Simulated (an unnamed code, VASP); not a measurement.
# Two plane-wave programs on TlRuS3

```xyz
5
Lattice="4.6506 0.0000 0.0000 0.0000 4.6506 0.0000 0.0000 0.0000 4.6506" Properties=species:S:1:pos:R:3 pbc="T T T"
Tl    2.3253    2.3253    2.3253
Ru    0.0000    0.0000    0.0000
S     2.3253    0.0000    0.0000
S     0.0000    2.3253    0.0000
S     0.0000    0.0000    2.3253
```

Alike in both runs: task single point; functional PBE; k mesh 4 × 4 × 4; occupations gaussian, width 0.1 eV; collinear spin.

|  | VASP | unnamed code |
| --- | --- | --- |
| version | VASP 6.6.1 | unnamed code |
| potentials or method | VASP PAW PBE potentials, release 64 (Tl_d, Ru_pv, S) | scalar-relativistic, plane waves, PAW |
| plane-wave cutoff (eV) | 520 | 420 |
| valence electrons in the cell | 45 | 47 |

|  | VASP | unnamed code | unnamed code less VASP |
| --- | --- | --- | --- |
| gap on the k mesh at the Fermi level (eV) | none | none | - |
| pressure (GPa) | 3.6 | 3.7 | +0.14 |
| net moment per atom (μB) | 0.00 | 0.00 | 0.000 |

A gap of «none» marks a metal or a gap that the smearing closes. The functional is the same, so the differences come from potentials, cutoffs and numerics. VASP's potentials hold 45 valence electrons a cell and the unnamed code's 47, so a difference there can come from the potentials and not from the codes. The unnamed code's warnings: seeded moment not kept.

Spin-orbit coupling is off throughout.

How long it took:

- unnamed code: 3.5 s of wall time on 1 thread of an Intel Xeon 6975P-C (Granite Rapids), started by `dft run input.yaml --threads 1 --pin off --max-ram 2048MiB --backend cpu --events-out ev --progress --plain --runs-dir out`.

Each run was timed once on a shared host, so it is rough. A run may also have computed things that aren't shown. The unnamed code was a development build. These times show the scale of the cost.
